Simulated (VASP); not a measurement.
A run of VASP 6.6.1 is set up as follows.

Contents of INCAR:

```
SYSTEM = Al4Ir
PREC     = Accurate       ! precision mode
ENCUT    = 500            ! plane-wave cutoff, eV
EDIFF    = 1E-6           ! SCF threshold, eV
ISMEAR   = 0              ! smearing method
SIGMA    = 0.1            ! smearing width, eV
LREAL    = .False.        ! projectors in reciprocal space
LASPH    = .True.         ! aspherical terms in the spheres
NELM     = 200            ! most SCF steps
ALGO     = Normal         ! electronic algorithm
ISIF     = 2              ! what is computed and relaxed
LWAVE    = .False.        ! write WAVECAR
LCHARG   = .False.        ! write CHGCAR
ISPIN    = 2              ! spin polarisation
MAGMOM   = 0 0 0 0 0.29   ! initial moments
LORBIT   = 11             ! projections on sites
LMAXMIX  = 4              ! l up to which the mixer works
GGA      = PE             ! functional
NBANDS   = 22             ! bands
GGA_COMPAT= .False.
```

Contents of KPOINTS:

```
regular mesh
0
Gamma
  10 10 10
  0 0 0
```

POSCAR

```
Al4Ir
1.0
   -2.8834926362      2.8834926362      2.8834926362
    2.8834926362     -2.8834926362      2.8834926362
    2.8834926362      2.8834926362     -2.8834926362
Al Ir
4 1
Direct
    0.0000000000      0.0000000000      0.5000000000
    0.5000000000      0.0000000000      0.0000000000
    0.5000000000      0.5000000000      0.5000000000
    0.0000000000      0.5000000000      0.0000000000
    0.0000000000      0.0000000000      0.0000000000
```

Potentials or basis: VASP PAW PBE potentials, release 64 (Al, Ir).

Run with:

```bash
$ cat potpaw_PBE.64/Al/POTCAR potpaw_PBE.64/Ir/POTCAR > POTCAR
$ mpirun -np 1 vasp_std > vasp.out
```

What does it give for the pressure?

0.0 GPa.

Estimate the net moment.

0.00 μB per cell.

Time and hardware: the PBE single point behind this (5 atoms in its input) needed 2.2 min of wall time on one MPI rank of Intel Xeon 8481C. The host was shared with other jobs, which can slow a run.
